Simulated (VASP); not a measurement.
Input of a VASP 6.6.1 run:

INCAR

```
SYSTEM = AlAs
PREC     = Accurate       ! precision mode
ENCUT    = 400            ! plane-wave cutoff, eV
EDIFF    = 1E-6           ! SCF threshold, eV
ISMEAR   = 0              ! smearing method
SIGMA    = 0.05           ! smearing width, eV
LREAL    = .False.        ! projectors in reciprocal space
LASPH    = .True.         ! aspherical terms in the spheres
NELM     = 120            ! most SCF steps
ALGO     = Normal         ! electronic algorithm
ISIF     = 2              ! what is computed and relaxed
LWAVE    = .False.        ! write WAVECAR
LCHARG   = .False.        ! write CHGCAR
LDIPOL   = .True.       
IDIPOL   = 3            
DIPOL    = 0.5 0.5 0.380
GGA      = PE             ! functional
IVDW     = 12             ! dispersion correction
NBANDS   = 16             ! bands
GGA_COMPAT= .False.      
NELMDL   = -8
```

File KPOINTS:

```
regular mesh
0
Gamma
  9 9 1
  0 0 0
```

The input POSCAR:

```
AlAs
1.0
    4.0381638309      0.0000000000      0.0000000000
   -2.0190819154      3.4971524622      0.0000000000
    0.0000000000      0.0000000000     18.4172773539
Al As
2 2
Direct
    0.3333333333      0.6666666667      0.2692384212
    0.1111111111      0.8888888889      0.5151292002
    0.6666666667      0.3333333333      0.2443357894
    0.4444444444      0.5555555556      0.4902265684
```

Potentials or basis: VASP PAW PBE potentials, release 64 (Al, As).

Command:

```bash
$ cat potpaw_PBE.64/Al/POTCAR potpaw_PBE.64/As/POTCAR > POTCAR
$ mpirun -np 1 vasp_std > vasp.out
```

Problem. Estimate the dispersion energy per atom.

Solution. -0.169 eV.

Problem. What does it give for the largest force?

Solution. 0.141 eV/Å.

Forces on the atoms (eV/Å):
```
Al   0.008 -0.005  0.141
Al   0.017 -0.010 -0.040
As   0.029 -0.017  0.020
As  -0.055  0.031 -0.121
```

Caveat: the cell differs from its parent crystal (layers slid over each other).

Timing: the PBE+D3(BJ) single point behind this (4 atoms in its input) took 3.4 min of wall time on one MPI rank of Intel Xeon 8481C. The host was shared with other jobs, which can slow a run.
